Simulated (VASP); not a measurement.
V: single point with r2SCAN

V:

```
V
1.0
    -1.54086    1.54086    1.54086
     1.54086   -1.54086    1.54086
     1.54086    1.54086   -1.54086
V
1
Direct
  0.00000 0.00000 0.00000
```

```yaml
Program: VASP 6.6.1
Task: single point
Functional: r2SCAN
Potentials_or_basis: VASP PAW PBE potentials, release 64 (V_sv)
Cutoff: 550 eV
k_mesh: 11 × 11 × 11
Occupations: fermi-dirac, width 0.2 eV
Spin: collinear spin, ferromagnetic start
Starting_moments: "[1.5] μB"
Dipole_correction: no
Further_INCAR_settings: ALGO = Normal; EDIFF = 1e-06; NBANDS = 16
```

```yaml
Pressure: -14.0 GPa
Net_moment: 0.00 μB per cell
Valence_electrons_inside_the_program's_atomic_spheres: V 11.49
```

Levels at points of the mesh, in eV from the Fermi level:
Spin up:
```
           k point  band 3  band 4  band 5  band 6  band 7  band 8  band 9  band 10
(0.00, 0.00, 0.00)  -38.76  -38.76   -6.93    0.40    0.40    0.40    2.39     2.39
```
Spin down:
| k point | band 4 | band 5 | band 6 | band 7 | band 8 | band 9 |
| --- | --- | --- | --- | --- | --- | --- |
| (0.00, 0.00, 0.00) | -38.76 | -6.93 | 0.40 | 0.40 | 0.40 | 2.39 |

It took 110 s on 1 thread of Intel(R) Xeon(R) Processor (Emerald Rapids), with other jobs on the host, peak memory 0.15 GiB.

Caveat: the cell stands under tension; the moments typed at the start vanished in this run; the PAW data sets were made with another functional, which shifts forces and pressure a little.
